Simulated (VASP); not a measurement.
The system is NaZn2Rh.

```
Na Zn Rh
1.0
     3.41712    0.00000    0.00000
    -1.70856    2.95932    0.00000
     0.00000   -1.97287    5.71064
Na Zn Rh
1 2 1
Direct
  0.00000 0.00000 0.00000
  0.23400 0.46800 0.70200
  0.76600 0.53200 0.29800
  0.50000 0.00000 0.50000
```

Base run:

| Quantity | Value |
| --- | --- |
| Program | VASP 6.6.1 |
| Functional | revPBE |
| Potentials or basis | VASP PAW PBE potentials, release 64 (Na_pv, Zn, Rh_pv) |
| Cutoff | 500 eV |
| k mesh | 6 × 6 × 6 |
| Occupations | fermi-dirac, width 0.0884 eV |
| Spin | no spin polarisation |

Its results: band gap on the k mesh zero (bands 23 and 24 overlap by 0.31 eV); pressure 40.8 GPa; largest force 1.868 eV/Å.

Question: The run is repeated on the same cell with these changes: functional from revPBE to PBEsol. What comes out?

Answer: Band gap on the k mesh zero (bands 23 and 24 overlap by 0.32 eV); pressure 32.2 GPa; largest force 1.427 eV/Å.

PBEsol binds more tightly than revPBE, so the same cell stands under less pressure.

Caveats: the PAW data sets were made with another functional, which shifts forces and pressure a little; the stress differs along the axes, from 35 to 44 GPa (at least some runs); the stress differs along the axes, from 27 to 35 GPa (at least some runs).

Wall time of the runs with 4 atoms in the input: PBEsol single point, 32 s on one MPI rank of Intel Xeon 8481C; revPBE single point, 73 s on one MPI rank of Intel Xeon (Emerald Rapids). Launch command: `mpirun -np 1 vasp_std > vasp.out`. The times give a sense of scale, and aren't a controlled comparison. The hosts were shared with other jobs, which can slow a run.
